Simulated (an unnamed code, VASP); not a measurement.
**MgBrF in VASP and in the unnamed code**

```
Mg F Br
1.0
     3.40487    0.00000    0.00000
    -1.70243    2.94870    0.00000
     0.00000    0.00000   29.37415
Mg F Br
1 1 1
Direct
  0.33333 0.66667 0.31515
  0.66667 0.33333 0.34915
  0.66667 0.33333 0.25487
```

Alike in both runs: task single point; functional r2SCAN; k mesh 12 × 12 × 1; no spin polarisation.

|  | VASP | unnamed code |
| --- | --- | --- |
| version | VASP 6.6.1 | unnamed code |
| potentials or method | VASP PAW PBE potentials, release 64 (Mg, F, Br) | plane waves, PAW |
| plane-wave cutoff (eV) | 520 | 500 |
| occupations | gaussian, width 0.01 eV | fixed |
| valence electrons in the cell | 16 | 24 |

|  | VASP | unnamed code | unnamed code less VASP |
| --- | --- | --- | --- |
| gap on the k mesh at the Fermi level (eV) | 2.52 | 2.55 | +0.027 |
| rms of the force components (eV/Å) | 0.021 | 0.001 | -0.0195 |

VASP's potentials were made for PBE, not for r2SCAN. Atom by atom the forces differ by 0.020 eV/Å (rms over components). VASP's potentials hold 16 valence electrons a cell and the unnamed code's 24, so a difference there can come from the potentials and not from the codes.

Cost of the runs:

- unnamed code: 20 s of wall time on 2 threads of an Arm Neoverse V1, started by `dft run input.yaml --threads 2 --pin off --max-ram 2764MiB --backend cpu --events-out ev --progress --plain --runs-dir out`.

Each run was timed once on a host shared with other jobs, which can slow it. A run may also have computed things that aren't shown. The unnamed code was a development build.
